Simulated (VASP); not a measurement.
# Cr (P6_3/mmc) in VASP: a series of runs, part 2 of 2

VASP 6.6.1. Earlier steps stand in the parts before.

### 3 Density of states, PBE (volume scaled by 0.45)

POSCAR

```
Cr
1.0
    1.9810878758      0.0000000000      0.0000000000
   -0.9905439379      1.7156724276      0.0000000000
    0.0000000000      0.0000000000      3.1583903681
Cr
2
Direct
    0.3333333333      0.6666666667      0.2500000000
    0.6666666667      0.3333333333      0.7500000000
```

INCAR.step1

```
ALGO = Normal
EDIFF = 1E-6
ENCUT = 520
GGA = PE
GGA_COMPAT = F
ISIF = 2
ISMEAR = -1
LASPH = T
LCHARG = T
LMAXMIX = 4
LORBIT = 11
LREAL = F
LWAVE = F
NBANDS = 21
NEDOS = 2001
NELM = 120
PREC = Accurate
SIGMA = 0.1
```

KPOINTS.step1

```
k-points
0
Gamma
  17 17 9
```

INCAR.step2

```
ALGO = Normal
EDIFF = 1E-6
ENCUT = 520
GGA = PE
GGA_COMPAT = F
ICHARG = 11
ISIF = 2
ISMEAR = -5
LASPH = T
LCHARG = F
LMAXMIX = 4
LORBIT = 11
LREAL = F
LWAVE = F
NEDOS = 1001
NELM = 120
PREC = Accurate
SIGMA = 0.1
```

KPOINTS.step2

```
k-points
0
Gamma
  26 26 14
```

Potentials or basis: VASP PAW PBE potentials, release 64 (Cr_sv).

Launch:

```bash
> cat potpaw_PBE.64/Cr_sv/POTCAR > POTCAR
> cp INCAR.step1 INCAR
> cp KPOINTS.step1 KPOINTS
> mpirun -np 1 vasp_std > vasp.out
> cp INCAR.step2 INCAR
> cp KPOINTS.step2 KPOINTS
> mpirun -np 1 vasp_std > vasp.out
```

OUTCAR:

```text
EDIFF = 1E-6
   ENCUT = 520
   GGA = PE
   ICHARG = 11
   ISIF = 2
   ISMEAR = -5
   LASPH = T
   LORBIT = 11
   LREAL = F
   NELM = 120
   PREC = Accurate

 ion  position               nearest neighbor table
   1  0.333  0.667  0.250-   2 1.95   2 1.95   2 1.95   2 1.95   2 1.95   2 1.95   2 2.78   2 2.78
                             2 2.78   2 2.78   2 2.78   2 2.78
   2  0.667  0.333  0.750-   1 1.95   1 1.95   1 1.95   1 1.95   1 1.95   1 1.95   1 2.78   1 2.78
                             1 2.78   1 2.78   1 2.78   1 2.78

  LATTYP: Found a hexagonal cell.
 ALAT       =     1.9810878758
 C/A-ratio  =     1.5942707069

  Lattice vectors:

 A1 = (   1.9810878758,   0.0000000000,   0.0000000000)
 A2 = (  -0.9905439379,   1.7156724276,   0.0000000000)
 A3 = (   0.0000000000,   0.0000000000,   3.1583903681)

Analysis of symmetry for initial positions (statically):
=====================================================================
 Subroutine PRICEL returns:
 Original cell was already a primitive cell.

 Routine SETGRP: Setting up the symmetry group for a
 hexagonal supercell.

 Subroutine GETGRP returns: Found 24 space group operations
 (whereof 12 operations were pure point group operations)
 out of a pool of 24 trial point group operations.

The static configuration has the point symmetry D_3d.
 The point group associated with its full space group is D_6h.

Analysis of symmetry for dynamics (positions and initial velocities):
=====================================================================
 Subroutine PRICEL returns:
 Original cell was already a primitive cell.

 Routine SETGRP: Setting up the symmetry group for a
 hexagonal supercell.

 Subroutine GETGRP returns: Found 24 space group operations
 (whereof 12 operations were pure point group operations)
 out of a pool of 24 trial point group operations.

The dynamic configuration has the point symmetry D_3d.
 The point group associated with its full space group is D_6h.

 Subroutine INISYM returns: Found 24 space group operations
 (whereof 12 operations are pure point group operations),
 and found     1 'primitive' translations

----------------------------------------------------------------------------------------

                                     Primitive cell

  volume of cell :      10.7350

  direct lattice vectors                    reciprocal lattice vectors
     1.981087876  0.000000000  0.000000000     0.504773166  0.291430924  0.000000000
    -0.990543938  1.715672428  0.000000000     0.000000000  0.582861847  0.000000000
     0.000000000  0.000000000  3.158390368     0.000000000  0.000000000  0.316616974

  length of vectors
     1.981087876  1.981087876  3.158390368     0.582861847  0.582861847  0.316616974

  position of ions in fractional coordinates (direct lattice)
     0.333333333  0.666666667  0.250000000
     0.666666667  0.333333333  0.750000000

  ion indices of the primitive-cell ions
   primitive index   ion index
                 1           1
                 2           2

----------------------------------------------------------------------------------------

 KPOINTS: k-points

Automatic generation of k-mesh.
[... 28 lines left out ...]
  0.115385  0.000000  0.000000      6.000000
  0.153846  0.000000  0.000000      6.000000
  0.192308  0.000000  0.000000      6.000000
[... 16 lines left out ...]
  0.346154  0.038462  0.000000     12.000000
  0.384615  0.038462  0.000000     12.000000
 [... further k-points ...]
   k-points           NKPTS =    560   k-points in BZ     NKDIM =    560   number of bands    NBANDS=     18
   number of dos      NEDOS =   1001   number of ions     NIONS =      2
   total plane-waves  NPLWV =   6144
   dimension x,y,z NGX =    16 NGY =   16 NGZ =   24
   dimension x,y,z NGXF=    32 NGYF=   32 NGZF=   48
   ions per type =               2
   NGX,Y,Z   is equivalent  to a cutoff of  13.43, 13.43, 12.63 a.u.
   NGXF,Y,Z  is equivalent  to a cutoff of  26.85, 26.85, 25.27 a.u.
 SYSTEM =  unknown system
   PREC   = accura    normal or accurate (medium, high low for compatibility)
   ISTART =      0    job   : 0-new  1-cont  2-samecut
   ICHARG =     11    charge: 1-file 2-atom 10-const
   ISPIN  =      1    spin polarized calculation?
   LNONCOLLINEAR =      F non collinear calculations
   LSORBIT =      F    spin-orbit coupling
   LASPH  =      T    aspherical Exc in radial PAW
   ENCUT  =  520.0 eV  38.22 Ry    6.18 a.u.   3.68  3.68  5.87*2*pi/ulx,y,z
   NELM   =    120;   NELMIN=  2; NELMDL=  0     # of ELM steps
   EDIFF  = 0.1E-05   stopping-criterion for ELM
   LREAL  =      F    real-space projection
   EDIFFG = 0.1E-04   stopping-criterion for IOM
   NSW    =      0    number of steps for IOM
   IBRION =     -1    ionic relax: 0-MD 1-quasi-New 2-CG
   NFREE  =      0    steps in history (QN), initial steepest desc. (CG)
   ISIF   =      2    stress and relaxation
   ISYM   =      2    0-nonsym 1-usesym 2-fastsym
   POTIM  = 0.5000    time-step for ionic-motion
   TEBEG  =    0.0;   TEEND  =   0.0 temperature during run
   PSTRESS=    0.0 pullay stress
   NELECT =      28.0000    total number of electrons
   NUPDOWN=      -1.0000    fix difference up-down
   EMIN   =  10.00;   EMAX   =-10.00  energy-range for DOS
   EFERMI =   0.00;   METHOD = LEGACY
   ISMEAR =    -5;   SIGMA  =   0.10  broadening in eV -4-tet -1-fermi 0-gaus
   EFERMI_NEDOS =   21; number of points for ismear=-14 and -15
   IALGO  =     38    algorithm
   IMIX   =      4    mixing-type and parameters
     AMIX     =   0.40;   BMIX     =  1.00
     AMIX_MAG =   1.60;   BMIX_MAG =  1.00
  volume/ion in A,a.u.               =       5.37        36.22
  Fermi-wavevector in a.u.,A,eV,Ry     =   2.253510  4.258517 69.094580  5.078308
  Thomas-Fermi vector in A             =   3.200985
   LORBIT       =     11    0 simple, 1 ext, 2 COOP (PROOUT), +10 PAW based schemes
   GGA     = PE    functional components
   LHFCALC =     F    Hartree Fock is set to
   AEXX    =    0.0000 exact exchange contribution
   IVDW    =     0    specifies the selected vdW correction
   LEPSILON=     F    determine dielectric tensor
   LRPA    =     F    only Hartree local field effects (RPA)
 non-spin polarized calculation
 Fermi weights with tetrahedron method with Bloechl corrections
  energy-cutoff  :      520.00
  volume of cell :       10.74
 maximum number of plane-waves:       304
 NGX is ok and might be reduce to    16

 number of electron      27.9999991 magnetization

 Free energy of the ion-electron system (eV)
  ---------------------------------------------------
  ext. energy  EPLUGINS =         0.00000000
  ---------------------------------------------------
  free energy    TOTEN  =        -0.14997990 eV

  energy without entropy =       -0.14997990  energy(sigma->0) =       -0.14997990

 E-fermi :  32.0986     XC(G=0): -18.8217

 val. band max:       32.3007019195   @ k =   0.0000   0.0000   0.5000
 cond. band min:      31.8964533791   @ k =   0.3462   0.1154   0.5000
 fundamental gap:     -0.4042485404
 Fermi energy:        32.0985882786

 k-point     1 :       0.0000    0.0000    0.0000
  band No.  band energies     occupation
      1     -42.5245      2.00000
      2     -39.5157      2.00000
      3     -16.1739      2.00000
      4      -9.3479      2.00000
      5      -9.3479      2.00000
      6      -8.3686      2.00000
[... 481 lines left out ...]
      5     -13.2166      2.00000
      6     -10.9606      2.00000
[... 10 lines left out ...]
     17      37.7980      0.00000
     18      38.8124      0.00000

 [... further k-points ...]

------------------------ aborting loop because EDIFF is reached ----------------------------------------

  FORCE on cell =-STRESS in cart. coord.  units (eV):
  Direction    XX          YY          ZZ          XY          YZ          ZX
  --------------------------------------------------------------------------------------
  -------------------------------------------------------------------------------------
  Total       55.3784639     55.3784639     55.2855727      0.0000000      0.0000000      0.0000000
  in kB     8265.0896610   8265.0896612   8251.2258894      0.0000000      0.0000000      0.0000000
  external PRESSURE =    8260.4684039 kB  Pullay stress =       0.0000000 kB

 VOLUME and BASIS-vectors are now :
 -----------------------------------------------------------------------------
  energy-cutoff  :      520.00
  volume of cell :       10.74
      direct lattice vectors                 reciprocal lattice vectors
     1.981087876  0.000000000  0.000000000     0.504773166  0.291430924  0.000000000
    -0.990543938  1.715672428  0.000000000     0.000000000  0.582861847  0.000000000
     0.000000000  0.000000000  3.158390368     0.000000000  0.000000000  0.316616974

 POSITION                                       TOTAL-FORCE (eV/Angst)
 -----------------------------------------------------------------------------------
     -0.00000      1.14378      0.78960        -0.000000     -0.000000      0.000000
      0.99054      0.57189      2.36879         0.000000      0.000000      0.000000
 -----------------------------------------------------------------------------------
    total drift:                               -0.000000      0.000000     -0.000000

  FREE ENERGIE OF THE ION-ELECTRON SYSTEM (eV)
  ---------------------------------------------------
  free  energy   TOTEN  =        -0.1499798984 eV

  energy  without entropy=       -0.1499798984  energy(sigma->0) =       -0.14997990

 total charge

# of ion       s       p       d       tot
------------------------------------------
    1        2.380   6.129   4.959  13.468
    2        2.380   6.129   4.959  13.468
--------------------------------------------------
tot          4.759  12.259   9.917  26.936
```

It took 78 s on 1 thread of Intel Xeon Platinum 8488C (Sapphire Rapids), shared host; peak memory 0.22 GiB.

What came out:

- Valence electrons inside the program's atomic spheres: Cr 13.47

Caveat: the run has no spin polarisation; tetrahedron occupations give inexact forces and stress in metals.
